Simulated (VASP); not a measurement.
# Sn (Pm-3m) in VASP: notebook

Runs on Sn. Level: PBE. Tasks: single point, relaxation of cell and atoms.

Program: VASP 6.6.1. These are calculated values, not measurements. Logs are shortened: lines on timing, memory, paths and dates and some standing lists are left out, and cuts for length are marked.

## Step 1: The cell of the first run

Symmetry: Pm-3m, No. 221, cubic system. The conventional cell has a = 3.108 Å, b = 3.108 Å, c = 3.108 Å, α = 90.00°, β = 90.00°, γ = 90.00°. Within 4.1 Å of Sn (site symmetry m-3m) lie 6 Sn at 3.11 Å.

## Step 2: Single point, PBE (volume scaled by 1.02)

Contents of INCAR:

```
SYSTEM = Sn
ALGO     = Normal         ! electronic algorithm
EDIFF    = 1E-6           ! SCF threshold, eV
ENCUT    = 520            ! plane-wave cutoff, eV
GGA      = PE             ! functional
ISIF     = 2              ! what is computed and relaxed
ISMEAR   = -1             ! smearing method
LASPH    = .TRUE.         ! aspherical terms in the spheres
LCHARG   = .FALSE.        ! write CHGCAR
LREAL    = .FALSE.        ! projectors in reciprocal space
LWAVE    = .FALSE.        ! write WAVECAR
NBANDS   = 13             ! bands
NELM     = 100            ! most SCF steps
PREC     = Accurate       ! precision mode
SIGMA    = 0.03           ! smearing width, eV
```

Contents of KPOINTS:

```
k-points
0
G
  14 14 14
  0 0 0
```

Contents of POSCAR:

```
Sn
1.0
    3.1078470968      0.0000000000      0.0000000000
    0.0000000000      3.1078470968      0.0000000000
    0.0000000000      0.0000000000      3.1078470968
Sn
1
Direct
    0.0000000000      0.0000000000      0.0000000000
```

Potentials or basis: VASP PAW PBE potentials, release 64 (Sn_d).

Command:

```bash
cat potpaw_PBE.64/Sn_d/POTCAR > POTCAR
mpirun -np 1 vasp_std > vasp.out
```

OUTCAR:

```text
SYSTEM = Sn
   EDIFF = 1E-6
   ENCUT = 520
   GGA = PE
   ISIF = 2
   ISMEAR = -1
   LASPH = .TRUE.
   LREAL = .FALSE.
   NELM = 100
   PREC = Accurate

 ion  position               nearest neighbor table
   1  0.000  0.000  0.000-

  LATTYP: Found a simple cubic cell.
 ALAT       =     3.1078470968

  Lattice vectors:

 A1 = (   3.1078470968,   0.0000000000,   0.0000000000)
 A2 = (   0.0000000000,   3.1078470968,   0.0000000000)
 A3 = (   0.0000000000,   0.0000000000,   3.1078470968)

Analysis of symmetry for initial positions (statically):
=====================================================================
 Subroutine PRICEL returns:
 Original cell was already a primitive cell.

 Routine SETGRP: Setting up the symmetry group for a
 simple cubic supercell.

 Subroutine GETGRP returns: Found 48 space group operations
 (whereof 48 operations were pure point group operations)
 out of a pool of 48 trial point group operations.

The static configuration has the point symmetry O_h .

Analysis of symmetry for dynamics (positions and initial velocities):
=====================================================================
 Subroutine PRICEL returns:
 Original cell was already a primitive cell.

 Routine SETGRP: Setting up the symmetry group for a
 simple cubic supercell.

 Subroutine GETGRP returns: Found 48 space group operations
 (whereof 48 operations were pure point group operations)
 out of a pool of 48 trial point group operations.

The dynamic configuration has the point symmetry O_h .

 Subroutine INISYM returns: Found 48 space group operations
 (whereof 48 operations are pure point group operations),
 and found     1 'primitive' translations

----------------------------------------------------------------------------------------

                                     Primitive cell

  volume of cell :      30.0178

  direct lattice vectors                    reciprocal lattice vectors
     3.107847097  0.000000000  0.000000000     0.321766152  0.000000000  0.000000000
     0.000000000  3.107847097  0.000000000     0.000000000  0.321766152  0.000000000
     0.000000000  0.000000000  3.107847097     0.000000000  0.000000000  0.321766152

  length of vectors
     3.107847097  3.107847097  3.107847097     0.321766152  0.321766152  0.321766152

  position of ions in fractional coordinates (direct lattice)
     0.000000000  0.000000000  0.000000000

  ion indices of the primitive-cell ions
   primitive index   ion index
                 1           1

----------------------------------------------------------------------------------------

 KPOINTS: k-points

Automatic generation of k-mesh.
 Grid dimensions read from file:
 generate k-points for:   14   14   14

 Generating k-lattice:

  Cartesian coordinates                     Fractional coordinates (reciprocal lattice)
     0.022983297  0.000000000  0.000000000     0.071428571  0.000000000  0.000000000
     0.000000000  0.022983297  0.000000000     0.000000000  0.071428571  0.000000000
     0.000000000  0.000000000  0.022983297     0.000000000  0.000000000  0.071428571

  Length of vectors
     0.022983297  0.022983297  0.022983297

  Shift w.r.t. Gamma in fractional coordinates (k-lattice)
     0.000000000  0.000000000  0.000000000

 Subroutine IBZKPT returns following result:
 ===========================================

 Found    120 irreducible k-points:

 Following reciprocal coordinates:
            Coordinates               Weight
  0.000000  0.000000  0.000000      1.000000
  0.071429  0.000000  0.000000      6.000000
  0.142857  0.000000  0.000000      6.000000
  0.214286  0.000000  0.000000      6.000000
  0.285714  0.000000  0.000000      6.000000
  0.357143  0.000000  0.000000      6.000000
[... 16 lines left out ...]
  0.285714  0.214286  0.000000     24.000000
  0.357143  0.214286  0.000000     24.000000
 [... further k-points ...]
   k-points           NKPTS =    120   k-points in BZ     NKDIM =    120   number of bands    NBANDS=     13
   number of dos      NEDOS =    301   number of ions     NIONS =      1
   total plane-waves  NPLWV =  13824
   dimension x,y,z NGX =    24 NGY =   24 NGZ =   24
   dimension x,y,z NGXF=    48 NGYF=   48 NGZF=   48
   ions per type =               1
   NGX,Y,Z   is equivalent  to a cutoff of  12.84, 12.84, 12.84 a.u.
   NGXF,Y,Z  is equivalent  to a cutoff of  25.68, 25.68, 25.68 a.u.
 SYSTEM =  Sn
   PREC   = accura    normal or accurate (medium, high low for compatibility)
   ISTART =      0    job   : 0-new  1-cont  2-samecut
   ICHARG =      2    charge: 1-file 2-atom 10-const
   ISPIN  =      1    spin polarized calculation?
   LNONCOLLINEAR =      F non collinear calculations
   LSORBIT =      F    spin-orbit coupling
   LASPH  =      T    aspherical Exc in radial PAW
   ENCUT  =  520.0 eV  38.22 Ry    6.18 a.u.   5.78  5.78  5.78*2*pi/ulx,y,z
   NELM   =    100;   NELMIN=  2; NELMDL= -5     # of ELM steps
[... 21 lines left out ...]
  volume/ion in A,a.u.               =      30.02       202.57
  Fermi-wavevector in a.u.,A,eV,Ry     =   1.269574  2.399146 21.930102  1.611817
  Thomas-Fermi vector in A             =   2.402607
   LORBIT       =      0    0 simple, 1 ext, 2 COOP (PROOUT), +10 PAW based schemes
   GGA     = PE    functional components
   LHFCALC =     F    Hartree Fock is set to
   AEXX    =    0.0000 exact exchange contribution
   IVDW    =     0    specifies the selected vdW correction
   LEPSILON=     F    determine dielectric tensor
   LRPA    =     F    only Hartree local field effects (RPA)
 non-spin polarized calculation
  energy-cutoff  :      520.00
  volume of cell :       30.02
 maximum number of plane-waves:       840
 NGX is ok and might be reduce to    24
   NGX = 11   NGY = 11   NGZ = 11

 number of electron      13.9999985 magnetization

 Free energy of the ion-electron system (eV)
  ---------------------------------------------------
  ext. energy  EPLUGINS =         0.00000000
  ---------------------------------------------------
  free energy    TOTEN  =        -3.77456913 eV

  energy without entropy =       -3.77292898  energy(sigma->0) =       -3.77374905

 E-fermi :   6.6366     XC(G=0):  -9.7929

 val. band max:        6.6136800713   @ k =   0.4286   0.3571   0.1429
 cond. band min:       6.6920440439   @ k =   0.2857   0.2857   0.1429
 fundamental gap:      0.0783639725
 Fermi energy:         6.6365810375

 k-point     1 :       0.0000    0.0000    0.0000
  band No.  band energies     occupation
      1     -14.8391      2.00000
      2     -14.8391      2.00000
      3     -14.4984      2.00000
      4     -14.4984      2.00000
      5     -14.4984      2.00000
      6      -3.7576      2.00000
      7      11.8948      0.00000
      8      11.8948      0.00000
      9      11.8948      0.00000
     10      15.2077      0.00000
     11      15.2077      0.00000
     12      16.3959      0.00000
     13      26.4938      0.00000

 k-point     2 :       0.0714    0.0000    0.0000
  band No.  band energies     occupation
      1     -14.8382      2.00000
      2     -14.8255      2.00000
      3     -14.5028      2.00000
      4     -14.5028      2.00000
      5     -14.4980      2.00000
      6      -3.6790      2.00000
      7      10.8484      0.00000
      8      11.9780      0.00000
      9      11.9780      0.00000
     10      15.2682      0.00000
     11      15.7971      0.00000
     12      17.0338      0.00000
     13      25.8191      0.00000

 k-point     3 :       0.1429    0.0000    0.0000
  band No.  band energies     occupation
      1     -14.8360      2.00000
      2     -14.7876      2.00000
      3     -14.5151      2.00000
      4     -14.5151      2.00000
      5     -14.4970      2.00000
      6      -3.4438      2.00000
      7       9.0448      0.00000
      8      12.2226      0.00000
      9      12.2226      0.00000
     10      15.4501      0.00000
     11      16.1542      0.00000
     12      19.0177      0.00000
     13      24.3823      0.00000
[... 305 lines left out ...]
 k-point    23 :       0.2857    0.2143    0.0000
  band No.  band energies     occupation
      1     -14.7661      2.00000
      2     -14.6179      2.00000
      3     -14.5946      2.00000
      4     -14.5490      2.00000
      5     -14.5277      2.00000
      6      -1.8225      2.00000
      7       6.1761      2.00000
      8       8.4587      0.00000
      9      13.8476      0.00000
     10      16.1482      0.00000
     11      17.2546      0.00000
     12      22.1026      0.00000
     13      22.8963      0.00000

 k-point    24 :       0.3571    0.2143    0.0000
  band No.  band energies     occupation
      1     -14.7590      2.00000
      2     -14.6148      2.00000
      3     -14.5664      2.00000
      4     -14.5651      2.00000
      5     -14.5261      2.00000
      6      -1.1792      2.00000
      7       4.6923      2.00000
      8       9.0210      0.00000
      9      14.4037      0.00000
     10      14.9388      0.00000
     11      17.7236      0.00000
     12      21.1808      0.00000
     13      21.6799      0.00000

 [... further k-points ...]

------------------------ aborting loop because EDIFF is reached ----------------------------------------

  FORCE on cell =-STRESS in cart. coord.  units (eV):
  Direction    XX          YY          ZZ          XY          YZ          ZX
  --------------------------------------------------------------------------------------
  -------------------------------------------------------------------------------------
  Total       -0.1618350     -0.1618350     -0.1618350     -0.0000000      0.0000000      0.0000000
  in kB       -8.6378168     -8.6378168     -8.6378168     -0.0000000      0.0000000      0.0000000
  external PRESSURE =      -8.6378168 kB  Pullay stress =       0.0000000 kB

 VOLUME and BASIS-vectors are now :
 -----------------------------------------------------------------------------
  energy-cutoff  :      520.00
  volume of cell :       30.02
      direct lattice vectors                 reciprocal lattice vectors
     3.107847097  0.000000000  0.000000000     0.321766152  0.000000000  0.000000000
     0.000000000  3.107847097  0.000000000     0.000000000  0.321766152  0.000000000
     0.000000000  0.000000000  3.107847097     0.000000000  0.000000000  0.321766152

 POSITION                                       TOTAL-FORCE (eV/Angst)
 -----------------------------------------------------------------------------------
      0.00000      0.00000      0.00000         0.000000      0.000000      0.000000
 -----------------------------------------------------------------------------------
    total drift:                                0.000000     -0.000000      0.000000

  FREE ENERGIE OF THE ION-ELECTRON SYSTEM (eV)
  ---------------------------------------------------
  free  energy   TOTEN  =        -3.7745691296 eV

  energy  without entropy=       -3.7729289781  energy(sigma->0) =       -3.77374905
```

It took 8.2 s on 1 thread of Intel Xeon 6975P-C (Granite Rapids), shared host; peak memory 0.16 GiB.

Results:

```yaml
Free_energy: -3.7746 eV
Pressure: -0.9 GPa
Band_gap_on_the_k_mesh: zero (band 7 reaches 11.89 eV, above the bottom of band 8 at 4.67 eV)
```

Caveat: the cell differs from its parent crystal (volume scaled by 1.02); spin-orbit coupling is left out, which moves the levels of the heavy elements.

## Step 3: Single point, PBE (volume scaled by 1.06)

Contents of INCAR:

```
SYSTEM = Sn
PREC     = Accurate       ! precision mode
ENCUT    = 520            ! plane-wave cutoff, eV
EDIFF    = 1E-7           ! SCF threshold, eV
ISMEAR   = -1             ! smearing method
SIGMA    = 0.03           ! smearing width, eV
LREAL    = .FALSE.        ! projectors in reciprocal space
LASPH    = .TRUE.         ! aspherical terms in the spheres
NELM     = 100            ! most SCF steps
ALGO     = Normal         ! electronic algorithm
ISIF     = 2              ! what is computed and relaxed
LWAVE    = .FALSE.        ! write WAVECAR
LCHARG   = .FALSE.        ! write CHGCAR
GGA      = PE             ! functional
NBANDS   = 13             ! bands
```

Contents of KPOINTS:

```
Automatic mesh
0
G
  14 14 14
  0 0 0
```

Contents of POSCAR:

```
Sn
1.0
    3.1479527731      0.0000000000      0.0000000000
    0.0000000000      3.1479527731      0.0000000000
    0.0000000000      0.0000000000      3.1479527731
Sn
1
Direct
    0.0000000000      0.0000000000      0.0000000000
```

Potentials or basis: VASP PAW PBE potentials, release 64 (Sn_d).

Command:

```bash
cat potpaw_PBE.64/Sn_d/POTCAR > POTCAR
mpirun -np 1 vasp_std > vasp.out
```

Run time: 11 s. Hardware: 1 thread of Intel Xeon 6975P-C (Granite Rapids), shared host; peak memory 0.16 GiB.

The run converged. Its results:

| Property | Result |
| --- | --- |
| Free energy | -3.7626 eV |
| Pressure | -2.4 GPa |
| Band gap on the k mesh | zero (band 7 reaches 11.33 eV, above the bottom of band 8 at 4.35 eV) |

Levels at points of the mesh, in eV from the Fermi level:
| k point | band 5 | band 6 | band 7 | band 8 | band 9 | band 10 |
| --- | --- | --- | --- | --- | --- | --- |
| (0.00, 0.00, 0.00) | -21.13 | -10.15 | 5.11 | 5.11 | 5.11 | 8.43 |
| (0.50, 0.00, 0.00) | -21.13 | -7.44 | -4.09 | 7.39 | 7.39 | 11.05 |
| (0.50, 0.50, 0.00) | -21.03 | -4.57 | -1.86 | -1.86 | 3.06 | 9.80 |
| (0.50, 0.50, 0.50) | -21.03 | -1.32 | 0.25 | 0.25 | 0.25 | 5.87 |

Caveat: the cell differs from its parent crystal (volume scaled by 1.06); spin-orbit coupling is left out, which moves the levels of the heavy elements.

## Step 4: Relaxation of cell and atoms, PBE

This run uses another cell than the first one, of 25.24 Å³/atom, 0.841 times its volume.

Contents of INCAR:

```
SYSTEM = Sn
ALGO     = Normal         ! electronic algorithm
EDIFF    = 1E-7           ! SCF threshold, eV
EDIFFG   = -0.005         ! ionic threshold
ENCUT    = 600            ! plane-wave cutoff, eV
GGA      = PE             ! functional
IBRION   = 2              ! ionic algorithm
ISIF     = 3              ! what is computed and relaxed
ISMEAR   = -1             ! smearing method
LASPH    = .TRUE.         ! aspherical terms in the spheres
LCHARG   = .FALSE.        ! write CHGCAR
LREAL    = .FALSE.        ! projectors in reciprocal space
LWAVE    = .FALSE.        ! write WAVECAR
NELM     = 60             ! most SCF steps
NSW      = 100            ! ionic steps
PREC     = Accurate       ! precision mode
SIGMA    = 0.03           ! smearing width, eV
```

Contents of KPOINTS:

```
k-points
0
G
  14 14 14
  0 0 0
```

Contents of POSCAR:

```
Sn
1.0
    2.9331714240      0.0000000000      0.0000000000
    0.0000000000      2.9331714240      0.0000000000
    0.0000000000      0.0000000000      2.9331714240
Sn
1
Direct
    0.0000000000      0.0000000000      0.0000000000
```

Command:

```bash
cat potpaw_PBE.64/Sn_d/POTCAR > POTCAR
mpirun -np 1 vasp_std > vasp.out
```

Wall time 38 s (1 thread of Intel Xeon 6975P-C (Granite Rapids), shared host); peak memory 0.17 GiB.

Results (log left out):

* Free energy: -3.7752 eV
* Relaxed volume: 29.39 Å³/atom
* Relaxed cell: a = 3.086 Å, b = 3.086 Å, c = 3.086 Å, α = 90.00°, β = 90.00°, γ = 90.00°
* Space group after relaxing (to 0.05 Å): Pm-3m (No. 221)
* Energy gained by relaxing: 115.5 meV/atom
* Ionic steps: 5
* Pressure after relaxing: 0.0 GPa
* Band gap on the k mesh: zero (band 7 reaches 12.21 eV, above the bottom of band 8 at 4.85 eV)

Step by step:
| step | energy change (eV) | largest force (eV/Å) | pressure (GPa) | volume (Å³) |
| --- | --- | --- | --- | --- |
| 1 | 0.0000 | 0.0000 | 10.33 | 25.24 |
| 2 | -0.0936 | 0.0000 | -2.88 | 31.66 |
| 3 | -0.1155 | 0.0000 | 0.05 | 29.37 |
| 4 | -0.1155 | 0.0000 | -0.08 | 29.45 |
| 5 | -0.1155 | 0.0000 | 0.01 | 29.39 |

Final structure:
```
Sn
1.0
     3.08607    0.00000    0.00000
     0.00000    3.08607    0.00000
     0.00000    0.00000    3.08607
Sn
1
Direct
  0.00000 0.00000 0.00000
```

Levels at points of the mesh, in eV from the Fermi level:
| k point | band 3 | band 4 | band 5 | band 6 | band 7 | band 8 | band 9 | band 10 | band 11 |
| --- | --- | --- | --- | --- | --- | --- | --- | --- | --- |
| (0.00, 0.00, 0.00) | -21.14 | -21.14 | -21.14 | -10.54 | 5.34 | 5.34 | 5.34 | 8.65 | 8.65 |
| (0.50, 0.00, 0.00) | -21.23 | -21.21 | -21.13 | -7.59 | -4.40 | 7.83 | 7.83 | 11.45 | 11.63 |
| (0.50, 0.50, 0.00) | -21.22 | -21.22 | -21.02 | -4.46 | -2.03 | -2.03 | 2.97 | 10.52 | 14.16 |
| (0.50, 0.50, 0.50) | -21.34 | -21.01 | -21.01 | -0.85 | 0.25 | 0.25 | 0.25 | 5.93 | 5.93 |

Caveat: the volume moved by over 15 % at a fixed basis, so the end points are rough; spin-orbit coupling is left out, which moves the levels of the heavy elements.

## Step 5: Relaxation of cell and atoms, PBE

This run uses another cell than the first one, of 25.24 Å³/atom, 0.841 times its volume.

Contents of INCAR:

```
PREC = Accurate ; ENCUT = 600
EDIFF = 1E-6 ; ISMEAR = -1
SIGMA = 0.03 ; LREAL = False
LASPH = True ; NELM = 80
ALGO = Normal ; ISIF = 3
LWAVE = False ; LCHARG = False
GGA = PE ; IBRION = 2
NSW = 100 ; EDIFFG = -0.005
```

Contents of KPOINTS:

```
regular mesh
0
Gamma
  14 14 14
```

POSCAR is that of step 4.

Command:

```bash
cat potpaw_PBE.64/Sn_d/POTCAR > POTCAR
mpirun -np 1 vasp_std > vasp.out
```

It took 30 s on 1 thread of Intel Xeon 6975P-C (Granite Rapids), shared host; peak memory 0.17 GiB.

It converged, with:

| Item | Value |
| --- | --- |
| Free energy | -3.7752 eV |
| Relaxed volume | 29.40 Å³/atom |
| Relaxed cell | a = 3.086 Å, b = 3.086 Å, c = 3.086 Å, α = 90.00°, β = 90.00°, γ = 90.00° |
| Space group after relaxing (to 0.05 Å) | Pm-3m (No. 221) |
| Energy gained by relaxing | 115.5 meV/atom |
| Ionic steps | 5 |
| Pressure after relaxing | 0.0 GPa |
| Band gap on the k mesh | zero (band 7 reaches 12.21 eV, above the bottom of band 8 at 4.84 eV) |

Step by step:
| step | energy change (eV) | largest force (eV/Å) | pressure (GPa) | volume (Å³) |
| --- | --- | --- | --- | --- |
| 1 | 0.0000 | 0.0000 | 10.28 | 25.24 |
| 2 | -0.0942 | 0.0000 | -2.82 | 31.63 |
| 3 | -0.1155 | 0.0000 | 0.06 | 29.37 |
| 4 | -0.1154 | 0.0000 | -0.08 | 29.46 |
| 5 | -0.1155 | 0.0000 | 0.02 | 29.40 |

Final structure:
```cif
data_structure
_symmetry_space_group_name_H-M 'P 1'
_symmetry_Int_Tables_number 1
_cell_length_a 3.0865
_cell_length_b 3.0865
_cell_length_c 3.0865
_cell_angle_alpha 90.000
_cell_angle_beta 90.000
_cell_angle_gamma 90.000
_cell_volume 29.40
loop_
_atom_site_label
_atom_site_type_symbol
_atom_site_fract_x
_atom_site_fract_y
_atom_site_fract_z
_atom_site_occupancy
Sn1 Sn 0.00000 0.00000 0.00000 1
```

Levels at points of the mesh, in eV from the Fermi level:
```csv
k point,band 4,band 5,band 6,band 7,band 8,band 9,band 10,band 11
"(0.00, 0.00, 0.00)",-21.14,-21.14,-10.53,5.34,5.34,5.34,8.65,8.65
"(0.50, 0.00, 0.00)",-21.21,-21.13,-7.59,-4.40,7.83,7.83,11.45,11.62
"(0.50, 0.50, 0.00)",-21.22,-21.02,-4.46,-2.03,-2.03,2.97,10.51,14.16
"(0.50, 0.50, 0.50)",-21.01,-21.01,-0.86,0.25,0.25,0.25,5.93,5.93
```

Caveat: the volume moved by over 15 % at a fixed basis, so the end points are rough; spin-orbit coupling is left out, which moves the levels of the heavy elements.

## Step 6: The runs side by side

```csv
task,cell,cutoff (eV),gap on the mesh (eV),pressure (GPa)
single point,"a = 3.108 Å, 1 atom",520,none,-0.9
single point,"a = 3.148 Å, 1 atom",520,none,-2.4
relaxation of cell and atoms,"relaxed from a = 2.933 Å, 1 atom",600,none,0.0
```

Alike in all rows: level PBE; potentials or basis VASP PAW PBE potentials, release 64 (Sn_d); no spin polarisation; k mesh 14 × 14 × 14; smearing fermi-dirac 0.03 eV.

Caveats: spin-orbit coupling is left out, which moves the levels of the heavy elements; the volume moved by over 15 % at a fixed basis, so the end points are rough (some runs).

Total energies depend on the potentials used, so only differences within one code and one set of settings carry meaning.
